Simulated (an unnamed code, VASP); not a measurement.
# CuSi16: VASP beside the unnamed code

```
CELL_PARAMETERS angstrom
0.00000 5.43000 5.43000
5.43000 0.00000 5.43000
5.43000 5.43000 0.00000
ATOMIC_POSITIONS crystal
Si 0.00000 0.00000 0.00000
Si 0.12500 0.12500 0.12500
Si 0.00000 0.00000 0.50000
Si 0.12500 0.12500 0.62500
Si 0.00000 0.50000 0.00000
Si 0.12500 0.62500 0.12500
Si 0.00000 0.50000 0.50000
Si 0.12500 0.62500 0.62500
Si 0.50000 0.00000 0.00000
Si 0.62500 0.12500 0.12500
Si 0.50000 0.00000 0.50000
Si 0.62500 0.12500 0.62500
Si 0.50000 0.50000 0.00000
Si 0.62500 0.62500 0.12500
Si 0.50000 0.50000 0.50000
Si 0.62500 0.62500 0.62500
Cu 0.80535 0.81738 0.55608
```

Alike in both runs: task relaxation of the atoms; functional PBE; k mesh 2 × 2 × 2; occupations gaussian, width 0.05 eV; collinear spin.

|  | VASP | unnamed code |
| --- | --- | --- |
| version | VASP 6.6.1 | unnamed code |
| potentials or method | VASP PAW PBE potentials, release 64 (Si, Cu) | scalar-relativistic, plane waves, PAW |
| plane-wave cutoff (eV) | 520 | 420 |
| valence electrons in the cell | 75 | 83 |

```tsv
	VASP	unnamed code	unnamed code less VASP
net moment per atom (μB)	0.00	0.00	0.000
```

VASP's potentials hold 75 valence electrons a cell and the unnamed code's 83, so a difference there can come from the potentials and not from the codes. The unnamed code's warnings: seeded moment not kept.

The k mesh is coarse, so the values compare programs but aren't converged.

Time and hardware:

- unnamed code: 41 s of wall time on 2 threads of an Arm Neoverse V2, started by `dft run input.yaml --threads 2 --pin off --max-ram 5120MiB --backend cpu --events-out ev --progress --plain --runs-dir out`.

Each run was timed once on a shared host, so it is rough. The unnamed code's time covers its whole relaxation, of 6 steps. The unnamed code was a development build. These times show the scale of the cost.
